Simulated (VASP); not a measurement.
# Ca2S3 (R-3m) in VASP: a series of runs, part 2 of 2

VASP 6.6.1.

### 3 Single point, PBE

This run uses another cell than the first one, of 24.25 Å³/atom.

Contents of INCAR:

```
SYSTEM = Ca2S3
ALGO = Fast ; EDIFF = 1E-6
ENCUT = 520 ; GGA = PE
ISIF = 2 ; ISMEAR = 0
LASPH = .True. ; LCHARG = .False.
LREAL = .False. ; LWAVE = .False.
NBANDS = 27 ; NELM = 80
PREC = Accurate ; SIGMA = 0.1
```

Contents of KPOINTS:

```
k-points
0
Gamma
  6 6 6
  0 0 0
```

Contents of POSCAR:

```
Ca2S3
1.0
    1.9619108810      1.1327097753      9.0944521238
   -1.9619108810      1.1327097753      9.0944521238
    0.0000000000     -2.2654195505      9.0944521238
Ca S
2 3
Direct
    0.4000000000      0.4000000000      0.4000000000
    0.6000000000      0.6000000000      0.6000000000
    0.0000000000      0.0000000000      0.0000000000
    0.2095000000      0.2095000000      0.2095000000
    0.7905000000      0.7905000000      0.7905000000
```

Potentials or basis: VASP PAW PBE potentials, release 64 (Ca_sv, S).

Launch:

```sh
> cat potpaw_PBE.64/Ca_sv/POTCAR potpaw_PBE.64/S/POTCAR > POTCAR
> mpirun -np 1 vasp_std > vasp.out
```

Run time: 19 min. Hardware: 1 thread of Oxide Virtual Turin-like, shared host; peak memory 0.69 GiB.

The run converged. Its results:

* Free energy: -21.6468 eV
* Pressure: 0.7 GPa
* Largest force: 0.578 eV/Å
* Band gap on the k mesh: zero (bands 19 and 20 overlap by 0.57 eV)

Forces in eV/Å, atoms in the order of the input:
```
Ca   0.000  0.000 -0.578
Ca   0.000  0.000  0.578
S    0.000  0.000  0.000
S    0.000  0.000 -0.364
S    0.000  0.000  0.364
```

Stress tensor (GPa, compression positive):
```
 2.32  0.00  0.00
 0.00  2.32  0.00
 0.00  0.00 -2.48
```

Levels at points of the mesh, in eV from the Fermi level:
| k point | band 17 | band 18 | band 19 | band 20 | band 21 | band 22 |
| --- | --- | --- | --- | --- | --- | --- |
| (0.00, 0.00, 0.00) | -0.40 | 0.40 | 0.40 | 0.58 | 4.49 | 4.95 |
| (0.50, 0.00, 0.00) | -0.83 | -0.54 | 0.02 | 0.06 | 3.42 | 4.32 |
| (0.50, 0.50, 0.00) | -0.69 | -0.42 | -0.32 | -0.03 | 3.29 | 4.84 |
| (0.50, 0.50, 0.50) | 0.04 | 0.04 | 0.09 | 0.09 | 4.55 | 4.87 |

Caveat: semilocal functionals underestimate gaps, and a narrow one can read as zero.

### 4 Single point, PBE

This run uses another cell than the first one, of 24.47 Å³/atom.

Contents of INCAR:

```
SYSTEM = Ca2S3
PREC = Accurate
ENCUT = 520
EDIFF = 1E-6
ISMEAR = 0
SIGMA = 0.1
LREAL = .False.
LASPH = .True.
NELM = 60
ALGO = Fast
ISIF = 2
LWAVE = .False.
LCHARG = .False.
GGA = PE
NBANDS = 27
```

Contents of KPOINTS:

```
Automatic mesh
0
Gamma
  6 6 6
  0 0 0
```

Contents of POSCAR:

```
Ca2S3
1.0
    2.1519638053      1.2424368823      7.6263894944
   -2.1519638053      1.2424368823      7.6263894944
    0.0000000000     -2.4848737646      7.6263894944
Ca S
2 3
Direct
    0.4023934042      0.4023934042      0.4023934042
    0.5976065958      0.5976065958      0.5976065958
    0.0000000000      0.0000000000      0.0000000000
    0.2127365672      0.2127365672      0.2127365672
    0.7872634328      0.7872634328      0.7872634328
```

Potentials or basis: VASP PAW PBE potentials, release 64 (Ca_sv, S).

Launch:

```sh
> cat potpaw_PBE.64/Ca_sv/POTCAR potpaw_PBE.64/S/POTCAR > POTCAR
> mpirun -np 1 vasp_std > vasp.out
```

OUTCAR:

```text
SYSTEM = Ca2S3
   PREC = Accurate
   ENCUT = 520
   EDIFF = 1E-6
   ISMEAR = 0
   LREAL = .False.
   LASPH = .True.
   NELM = 60
   ISIF = 2
   GGA = PE

 ion  position               nearest neighbor table
   1  0.402  0.402  0.402-   5 2.75   5 2.75   5 2.75   3 2.94   3 2.94   3 2.94
   2  0.598  0.598  0.598-   4 2.75   4 2.75   4 2.75   3 2.94   3 2.94   3 2.94
   3  0.000  0.000  0.000-   2 2.94   2 2.94   1 2.94   1 2.94   2 2.94   1 2.94
   4  0.213  0.213  0.213-   2 2.75   2 2.75   2 2.75
   5  0.787  0.787  0.787-   1 2.75   1 2.75   1 2.75
[... 926 lines left out ...]
  -------------------------------------------------------------------------------------
  Total        0.0220609      0.0220609     -0.1606270      0.0000000      0.0000000      0.0000000
  in kB        0.2889047      0.2889047     -2.1035344      0.0000000      0.0000000      0.0000000
  external PRESSURE =      -0.5085750 kB  Pullay stress =       0.0000000 kB

 VOLUME and BASIS-vectors are now :
 -----------------------------------------------------------------------------
  energy-cutoff  :      520.00
  volume of cell :      122.34
      direct lattice vectors                 reciprocal lattice vectors
     2.151963805  1.242436882  7.626389494     0.232345915  0.134144977  0.043707882
    -2.151963805  1.242436882  7.626389494    -0.232345915  0.134144977  0.043707882
     0.000000000 -2.484873765  7.626389494     0.000000000 -0.268289953  0.043707882

 POSITION                                       TOTAL-FORCE (eV/Angst)
 -----------------------------------------------------------------------------------
      0.00000      0.00000      9.20643         0.000000     -0.000000      0.003243
      0.00000      0.00000     13.67274         0.000000     -0.000000     -0.003243
      0.00000      0.00000      0.00000         0.000000     -0.000000      0.000000
      0.00000      0.00000      4.86724         0.000000      0.000000     -0.007647
      0.00000      0.00000     18.01193         0.000000     -0.000000      0.007647
 -----------------------------------------------------------------------------------
    total drift:                               -0.000000     -0.000000      0.000000

  FREE ENERGIE OF THE ION-ELECTRON SYSTEM (eV)
  ---------------------------------------------------
  free  energy   TOTEN  =       -21.9800296249 eV

  energy  without entropy=      -21.9425486465  energy(sigma->0) =      -21.96128914
```

Run time: 10 min. Hardware: 1 thread of Oxide Virtual Turin-like, shared host; peak memory 0.49 GiB.

Results:

| Item | Value |
| --- | --- |
| Free energy | -21.9800 eV |
| Pressure | -0.1 GPa |
| Largest force | 0.008 eV/Å |
| Band gap on the k mesh | zero (bands 19 and 20 overlap by 0.64 eV) |

Forces on the atoms (eV/Å):
```
Ca   0.000  0.000  0.003
Ca   0.000  0.000 -0.003
S    0.000  0.000  0.000
S    0.000  0.000 -0.008
S    0.000  0.000  0.008
```

Caveat: semilocal functionals underestimate gaps, and a narrow one can read as zero.

### 5 Summary

| cell | k mesh | gap on the mesh (eV) | pressure (GPa) | largest force (eV/Å) |
| --- | --- | --- | --- | --- |
| a = 7.975 Å, angles 31.3°, 5 atoms, atomic positions A | 12 × 12 × 12 | none | 0.1 | 0.02 |
| a = 9.372 Å, angles 24.2°, 5 atoms, atomic positions B | 6 × 6 × 6 | none | 0.7 | 0.58 |
| a = 8.021 Å, angles 31.1°, 5 atoms, atomic positions C | 6 × 6 × 6 | none | -0.1 | 0.01 |

Alike in all rows: task single point; level PBE; potentials or basis VASP PAW PBE potentials, release 64 (Ca_sv, S); no spin polarisation; cutoff (eV) 520; smearing gaussian 0.1 eV.

Caveats: semilocal functionals underestimate gaps, and a narrow one can read as zero.

Total energies depend on the potentials used, so only differences within one code and one set of settings carry meaning.
